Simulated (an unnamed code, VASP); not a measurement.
# One calculation of Ru, two programs

Contents of INCAR:

```
SYSTEM = Ru
ALGO = Fast ; EDIFF = 1E-6
ENCUT = 520 ; GGA = PS
ISIF = 2 ; ISMEAR = 0
LASPH = .TRUE. ; LCHARG = .FALSE.
LREAL = .FALSE. ; LWAVE = .FALSE.
NBANDS = 36 ; NELM = 100
PREC = Accurate ; SIGMA = 0.15
```

Contents of KPOINTS:

```
k-points
0
G
  14 14 14
  0 0 0
```

The input POSCAR:

```
Ru
1.0
   -2.6895239998      0.0000000000      0.0000000000
    0.0000000000      4.6583922158      0.0000000000
    1.3447619999     -2.3291961079     -4.2519209521
Ru
4
Direct
    0.8750000000      0.2083333333      0.7500000000
    0.3750000000      0.7083333333      0.7500000000
    0.1250000000      0.7916666667      0.2500000000
    0.6250000000      0.2916666667      0.2500000000
```

Input for the unnamed code:

```yaml
crystal:
  lattice:
    - [-2.6895239998, 0.0, 0.0]
    - [0.0, 4.6583922158, 0.0]
    - [1.3447619999, -2.3291961079, -4.2519209521]
  atoms:
    - { symbol: Ru, position: [0.875, 0.2083333333, 0.75] }
    - { symbol: Ru, position: [0.375, 0.7083333333, 0.75] }
    - { symbol: Ru, position: [0.125, 0.7916666667, 0.25] }
    - { symbol: Ru, position: [0.625, 0.2916666667, 0.25] }
basis:
  ecutwfc: 420
kpoints:
  mp_grid: { grid: [14, 14, 14] }
hamiltonian:
  xc: pbesol
scf:
  occupations: { method: gaussian, width: 0.15 }
output:
  forces: true
  stress: true
  eigenvalues: true
  write_density: true
  write_potential: true
  elf: true
  volumetric_format: npy
```

Alike in both runs: task single point; functional PBEsol; k mesh 14 × 14 × 14; occupations gaussian, width 0.15 eV; no spin polarisation.

|  | VASP | unnamed code |
| --- | --- | --- |
| version | VASP 6.6.1 | unnamed code |
| potentials or method | VASP PAW PBE potentials, release 64 (Ru_pv) | scalar-relativistic, plane waves, PAW |
| plane-wave cutoff (eV) | 520 | 420 |
| valence electrons in the cell | 56 | 64 |

VASP gave:

```
gap on the k mesh at the Fermi level (eV)                     : none
pressure (GPa)                                                : 0.0
traceless stress, the component that is largest in VASP (GPa) : -0.42
rms of the force components (eV/Å)                            : 0.008
```

Q: What did the unnamed code give for the same quantities?

A: gap on the k mesh at the Fermi level (eV): none; pressure (GPa): 0.1; traceless stress, the component that is largest in VASP (GPa): -0.44; rms of the force components (eV/Å): 0.008.

VASP's potentials were made for PBE, not for PBEsol. Atom by atom the forces differ by 0.000 eV/Å (rms over components). A gap of «none» marks a metal or a gap that the smearing closes. VASP's potentials hold 56 valence electrons a cell and the unnamed code's 64, so a difference there can come from the potentials and not from the codes.

Cost of the runs:

- unnamed code: 50 s of wall time on 1 thread of a virtual AMD Turin (Zen 5), started by `dft run input.yaml --threads 1 --pin off --max-ram 2560MiB --backend cpu --events-out ev --progress --plain --runs-dir out`.

Each run was timed once on a shared host, so it is rough. A time includes anything else that the run computed. The unnamed code was a development build.
